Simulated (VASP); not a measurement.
# Ge (Im-3m) in VASP: further runs

The runs below take Ge through single point, with RPBE, LDA.

Program: VASP 6.6.1. These are calculated values, not measurements. Logs are shortened: lines on timing, memory, paths and dates and some standing lists are left out, and cuts for length are marked.

## 1. The cell of the first run

It takes space group Im-3m (No. 229, cubic). The conventional cell has a = 2.701 Å, b = 2.701 Å, c = 2.701 Å, α = 90.00°, β = 90.00°, γ = 90.00°. Ge (site symmetry m-3m) has 14 Ge at 2.34 to 2.70 Å within 3.1 Å.

This isn't the form of Ge at room conditions, which is diamond.

## 2. Single point, RPBE

Contents of INCAR:

```
SYSTEM = Ge
PREC = Accurate ; ENCUT = 500
EDIFF = 1E-6 ; ISMEAR = -1
SIGMA = 0.1 ; LREAL = .False.
LASPH = .True. ; NELM = 120
ALGO = Normal ; ISIF = 2
LWAVE = .False. ; LCHARG = .False.
GGA = RP ; NBANDS = 13
GGA_COMPAT = .False.
```

Contents of KPOINTS:

```
Automatic mesh
0
Gamma
  18 18 18
  0 0 0
```

Contents of POSCAR:

```
Ge
1.0
   -1.3502755144      1.3502755144      1.3502755144
    1.3502755144     -1.3502755144      1.3502755144
    1.3502755144      1.3502755144     -1.3502755144
Ge
1
Direct
    0.0000000000      0.0000000000      0.0000000000
```

Potentials or basis: VASP PAW PBE potentials, release 64 (Ge_d).

Command:

```
$ cat potpaw_PBE.64/Ge_d/POTCAR > POTCAR
$ mpirun -np 1 vasp_std > vasp.out
```

OUTCAR:

```text
SYSTEM = Ge
   PREC = Accurate
   ENCUT = 500
   EDIFF = 1E-6
   ISMEAR = -1
   LREAL = .False.
   LASPH = .True.
   NELM = 120
   ISIF = 2
   GGA = RP

 ion  position               nearest neighbor table
   1  0.000  0.000  0.000-

  LATTYP: Found a body centered cubic cell.
 ALAT       =     2.7005510288

  Lattice vectors:

 A1 = (  -1.3502755144,   1.3502755144,   1.3502755144)
 A2 = (   1.3502755144,  -1.3502755144,   1.3502755144)
 A3 = (   1.3502755144,   1.3502755144,  -1.3502755144)

Analysis of symmetry for initial positions (statically):
=====================================================================
 Subroutine PRICEL returns:
 Original cell was already a primitive cell.

 Routine SETGRP: Setting up the symmetry group for a
 body centered cubic supercell.

 Subroutine GETGRP returns: Found 48 space group operations
 (whereof 48 operations were pure point group operations)
 out of a pool of 48 trial point group operations.

The static configuration has the point symmetry O_h .

Analysis of symmetry for dynamics (positions and initial velocities):
=====================================================================
 Subroutine PRICEL returns:
 Original cell was already a primitive cell.

 Routine SETGRP: Setting up the symmetry group for a
 body centered cubic supercell.

 Subroutine GETGRP returns: Found 48 space group operations
 (whereof 48 operations were pure point group operations)
 out of a pool of 48 trial point group operations.

The dynamic configuration has the point symmetry O_h .

 Subroutine INISYM returns: Found 48 space group operations
 (whereof 48 operations are pure point group operations),
 and found     1 'primitive' translations

----------------------------------------------------------------------------------------

                                     Primitive cell

  volume of cell :       9.8475

  direct lattice vectors                    reciprocal lattice vectors
    -1.350275514  1.350275514  1.350275514     0.000000000  0.370294799  0.370294799
     1.350275514 -1.350275514  1.350275514     0.370294799  0.000000000  0.370294799
     1.350275514  1.350275514 -1.350275514     0.370294799  0.370294799  0.000000000

  length of vectors
     2.338745795  2.338745795  2.338745795     0.523675927  0.523675927  0.523675927

  position of ions in fractional coordinates (direct lattice)
     0.000000000  0.000000000  0.000000000

  ion indices of the primitive-cell ions
   primitive index   ion index
                 1           1

----------------------------------------------------------------------------------------

 KPOINTS: Automatic mesh

Automatic generation of k-mesh.
 Grid dimensions read from file:
 generate k-points for:   18   18   18

 Generating k-lattice:

  Cartesian coordinates                     Fractional coordinates (reciprocal lattice)
     0.000000000  0.020571933  0.020571933     0.055555556  0.000000000  0.000000000
     0.020571933  0.000000000  0.020571933     0.000000000  0.055555556  0.000000000
     0.020571933  0.020571933  0.000000000     0.000000000  0.000000000  0.055555556

  Length of vectors
     0.029093107  0.029093107  0.029093107

  Shift w.r.t. Gamma in fractional coordinates (k-lattice)
     0.000000000  0.000000000  0.000000000

 Subroutine IBZKPT returns following result:
 ===========================================

 Found    195 irreducible k-points:

 Following reciprocal coordinates:
            Coordinates               Weight
  0.000000  0.000000  0.000000      1.000000
  0.055556  0.000000  0.000000     12.000000
  0.111111  0.000000  0.000000     12.000000
  0.166667  0.000000  0.000000     12.000000
  0.222222  0.000000  0.000000     12.000000
  0.277778  0.000000  0.000000     12.000000
[... 16 lines left out ...]
  0.333333  0.111111  0.000000     48.000000
  0.388889  0.111111  0.000000     48.000000
 [... further k-points ...]
   k-points           NKPTS =    195   k-points in BZ     NKDIM =    195   number of bands    NBANDS=     13
   number of dos      NEDOS =    301   number of ions     NIONS =      1
   total plane-waves  NPLWV =   5832
   dimension x,y,z NGX =    18 NGY =   18 NGZ =   18
   dimension x,y,z NGXF=    36 NGYF=   36 NGZF=   36
   ions per type =               1
   NGX,Y,Z   is equivalent  to a cutoff of  12.80, 12.80, 12.80 a.u.
   NGXF,Y,Z  is equivalent  to a cutoff of  25.59, 25.59, 25.59 a.u.
 SYSTEM =  Ge
   PREC   = accura    normal or accurate (medium, high low for compatibility)
   ISTART =      0    job   : 0-new  1-cont  2-samecut
   ICHARG =      2    charge: 1-file 2-atom 10-const
   ISPIN  =      1    spin polarized calculation?
   LNONCOLLINEAR =      F non collinear calculations
   LSORBIT =      F    spin-orbit coupling
   LASPH  =      T    aspherical Exc in radial PAW
   ENCUT  =  500.0 eV  36.75 Ry    6.06 a.u.   4.26  4.26  4.26*2*pi/ulx,y,z
   NELM   =    120;   NELMIN=  2; NELMDL= -5     # of ELM steps
   EDIFF  = 0.1E-05   stopping-criterion for ELM
   LREAL  =      F    real-space projection
   EDIFFG = 0.1E-04   stopping-criterion for IOM
   NSW    =      0    number of steps for IOM
   IBRION =     -1    ionic relax: 0-MD 1-quasi-New 2-CG
   NFREE  =      0    steps in history (QN), initial steepest desc. (CG)
   ISIF   =      2    stress and relaxation
   ISYM   =      2    0-nonsym 1-usesym 2-fastsym
   POTIM  = 0.5000    time-step for ionic-motion
   TEBEG  =    0.0;   TEEND  =   0.0 temperature during run
   PSTRESS=    0.0 pullay stress
   NELECT =      14.0000    total number of electrons
   NUPDOWN=      -1.0000    fix difference up-down
   EMIN   =  10.00;   EMAX   =-10.00  energy-range for DOS
   EFERMI =   0.00;   METHOD = LEGACY
   ISMEAR =    -1;   SIGMA  =   0.10  broadening in eV -4-tet -1-fermi 0-gaus
   EFERMI_NEDOS =   21; number of points for ismear=-14 and -15
   IALGO  =     38    algorithm
   IMIX   =      4    mixing-type and parameters
     AMIX     =   0.40;   BMIX     =  1.00
     AMIX_MAG =   1.60;   BMIX_MAG =  1.00
  volume/ion in A,a.u.               =       9.85        66.45
  Fermi-wavevector in a.u.,A,eV,Ry     =   1.840808  3.478622 46.104341  3.388573
  Thomas-Fermi vector in A             =   2.893065
   LORBIT       =      0    0 simple, 1 ext, 2 COOP (PROOUT), +10 PAW based schemes
   GGA     = RP    functional components
   LHFCALC =     F    Hartree Fock is set to
   AEXX    =    0.0000 exact exchange contribution
   IVDW    =     0    specifies the selected vdW correction
   LEPSILON=     F    determine dielectric tensor
   LRPA    =     F    only Hartree local field effects (RPA)
 non-spin polarized calculation
  energy-cutoff  :      500.00
  volume of cell :        9.85
 maximum number of plane-waves:       258
 NGX is ok and might be reduce to    18

 number of electron      13.9999987 magnetization

 Free energy of the ion-electron system (eV)
  ---------------------------------------------------
  ext. energy  EPLUGINS =         0.00000000
  ---------------------------------------------------
  free energy    TOTEN  =        -0.50620057 eV

  energy without entropy =       -0.49549082  energy(sigma->0) =       -0.50084570

 E-fermi :  16.4862     XC(G=0): -14.9040

 val. band max:       16.4677227212   @ k =  -0.2778   0.3889   0.1111
 cond. band min:      16.5501639968   @ k =  -0.3333   0.4444   0.1667
 fundamental gap:      0.0824412756
 Fermi energy:        16.4862182021

 k-point     1 :       0.0000    0.0000    0.0000
  band No.  band energies     occupation
      1      -9.4390      2.00000
      2      -9.4390      2.00000
      3      -9.4390      2.00000
      4      -8.9609      2.00000
      5      -8.9609      2.00000
      6      -4.1603      2.00000
      7      35.1817      0.00000
      8      35.1817      0.00000
      9      35.1817      0.00000
     10      36.8026      0.00000
     11      36.8026      0.00000
     12      36.8026      0.00000
     13      37.9727      0.00000

 k-point     2 :       0.0556    0.0000    0.0000
  band No.  band energies     occupation
      1      -9.4459      2.00000
      2      -9.4347      2.00000
      3      -9.4166      2.00000
      4      -8.9679      2.00000
      5      -8.9608      2.00000
      6      -4.0283      2.00000
      7      32.8756      0.00000
      8      33.8734      0.00000
      9      34.5403      0.00000
     10      35.4575      0.00000
     11      35.7357      0.00000
     12      36.5636      0.00000
     13      39.0947      0.00000

 k-point     3 :       0.1111    0.0000    0.0000
  band No.  band energies     occupation
      1      -9.4658      2.00000
      2      -9.4258      2.00000
      3      -9.3521      2.00000
      4      -8.9868      2.00000
      5      -8.9605      2.00000
      6      -3.6301      2.00000
      7      29.1099      0.00000
      8      31.9267      0.00000
      9      33.0214      0.00000
     10      33.8949      0.00000
     11      34.9302      0.00000
     12      36.8221      0.00000
     13      39.9941      0.00000
[... 305 lines left out ...]
 k-point    23 :       0.3333    0.1111    0.0000
  band No.  band energies     occupation
      1      -9.6180      2.00000
      2      -9.5325      2.00000
      3      -9.0134      2.00000
      4      -8.9754      2.00000
      5      -8.7954      2.00000
      6       2.8726      2.00000
      7      12.5692      2.00000
      8      21.4734      0.00000
      9      25.6011      0.00000
     10      31.9081      0.00000
     11      35.9424      0.00000
     12      40.3654      0.00000
     13      47.0919      0.00000

 k-point    24 :       0.3889    0.1111    0.0000
  band No.  band energies     occupation
      1      -9.6369      2.00000
      2      -9.5618      2.00000
      3      -8.9970      2.00000
      4      -8.9772      2.00000
      5      -8.7375      2.00000
      6       4.8544      2.00000
      7       9.8594      2.00000
      8      21.0610      0.00000
      9      25.1915      0.00000
     10      31.6182      0.00000
     11      35.7650      0.00000
     12      41.9477      0.00000
     13      45.8952      0.00000

 [... further k-points ...]
[... 5 lines left out ...]
  --------------------------------------------------------------------------------------
  -------------------------------------------------------------------------------------
  Total       12.5938883     12.5938883     12.5938883      0.0000000      0.0000000      0.0000000
  in kB     2049.0060972   2049.0060972   2049.0060972      0.0000000      0.0000000      0.0000000
  external PRESSURE =    2049.0060972 kB  Pullay stress =       0.0000000 kB

 VOLUME and BASIS-vectors are now :
 -----------------------------------------------------------------------------
  energy-cutoff  :      500.00
  volume of cell :        9.85
      direct lattice vectors                 reciprocal lattice vectors
    -1.350275514  1.350275514  1.350275514     0.000000000  0.370294799  0.370294799
     1.350275514 -1.350275514  1.350275514     0.370294799  0.000000000  0.370294799
     1.350275514  1.350275514 -1.350275514     0.370294799  0.370294799  0.000000000

 POSITION                                       TOTAL-FORCE (eV/Angst)
 -----------------------------------------------------------------------------------
      0.00000      0.00000      0.00000        -0.000000     -0.000000     -0.000000
 -----------------------------------------------------------------------------------
    total drift:                                0.000000      0.000000      0.000000

  FREE ENERGIE OF THE ION-ELECTRON SYSTEM (eV)
  ---------------------------------------------------
  free  energy   TOTEN  =        -0.5062005727 eV

  energy  without entropy=       -0.4954908218  energy(sigma->0) =       -0.50084570
```

Wall time 26 s (1 thread of Intel Xeon 8481C, shared host); peak memory 0.13 GiB.

What came out:

| Item | Value |
| --- | --- |
| Free energy | -0.5062 eV |
| Pressure | 204.9 GPa |
| Band gap on the k mesh | zero (bands 7 and 8 overlap by 24.22 eV) |

Levels at points of the mesh, in eV from the Fermi level:
```csv
k point,band 3,band 4,band 5,band 6,band 7,band 8,band 9,band 10,band 11,band 12
"(0.00, 0.00, 0.00)",-25.93,-25.45,-25.45,-20.65,18.70,18.70,18.70,20.32,20.32,20.32
"(0.50, 0.00, 0.00)",-25.47,-25.44,-25.15,-10.42,-8.88,8.05,10.11,12.39,15.45,29.29
"(0.50, 0.50, 0.50)",-25.22,-25.22,-25.22,-1.42,-1.42,-1.42,3.54,3.54,4.05,34.59
```

Caveat: the cell stands under pressure; the PAW data sets were made with another functional, which shifts forces and pressure a little.

(Continued in part 2 of 3.)

The gap in the log of VASP goes by the Fermi energy; the results here count the filled bands.